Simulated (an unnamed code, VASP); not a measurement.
C: VASP beside the unnamed code

The input INCAR:

```
PREC = Accurate
ENCUT = 520
EDIFF = 1E-8
ISMEAR = -1
SIGMA = 0.03
LREAL = False
LASPH = True
NELM = 120
ALGO = Normal
ISIF = 2
LWAVE = False
LCHARG = False
GGA = CA
LEFG = True
NBANDS = 11
GGA_COMPAT = False
```

KPOINTS

```
regular mesh
0
Gamma
  16 16 16
```

Contents of POSCAR:

```
C
1.0
    0.0000000000      1.8183775075      1.8183775075
    1.8183775075      0.0000000000      1.8183775075
    1.8183775075      1.8183775075      0.0000000000
C
2
Direct
    0.5000000000      0.5000000000      0.5000000000
    0.7500000000      0.7500000000      0.7500000000
```

Input for the unnamed code:

```yaml
crystal:
  lattice:
    - [0.0, 1.8183775075, 1.8183775075]
    - [1.8183775075, 0.0, 1.8183775075]
    - [1.8183775075, 1.8183775075, 0.0]
  atoms:
    - { symbol: C, position: [0.5, 0.5, 0.5] }
    - { symbol: C, position: [0.75, 0.75, 0.75] }
kpoints:
  mp_grid: { grid: [16, 16, 16] }
scf:
  occupations: { method: fermi_dirac, width: 0.03 }
hamiltonian:
  xc: lda
  pseudopotentials: { kind: paw }
output:
  forces: true
  stress: true
  eigenvalues: true
  efg: { contact_densities: true }
  write_density: true
  write_potential: true
  elf: true
  volumetric_format: npy
```

Change from the starting cell: volume scaled by 1.06, PAW files.

Alike in both runs: task electric field gradients; functional LDA; k mesh 16 × 16 × 16; occupations fermi-dirac, width 0.03 eV; no spin polarisation.

|  | VASP | unnamed code |
| --- | --- | --- |
| version | VASP 6.6.1 | unnamed code |
| potentials or method | VASP PAW LDA potentials, release 64 (C) | PAW with the unnamed code's default frozen-core files, scalar-relativistic |
| plane-wave cutoff (eV) | 520 | 420 |
| valence electrons in the cell | 8 | 8 |

|  | VASP | unnamed code | unnamed code less VASP |
| --- | --- | --- | --- |
| gap on the k mesh at the Fermi level (eV) | 3.96 | 3.97 | +0.010 |
| pressure (GPa) | -33.8 | -34.9 | -1.17 |

LDA's correlation is that of Perdew and Zunger in VASP and of Perdew and Wang (1992) in the unnamed code. Both programs put the cell under strong tension, so it lies far from rest at this level.

Noted on VASP's run: the cell as given lies far from equilibrium.

Run times:

- unnamed code: 1.9 s of wall time on 1 thread of an Arm Neoverse V1, started by `dft run input.yaml --threads 1 --pin off --max-ram 3072MiB --backend cpu --events-out ev --progress --plain --runs-dir out`.

Each run was timed once on a shared host, so it is rough. A time includes anything else that the run computed. The unnamed code was a development build. These times show the scale of the cost.
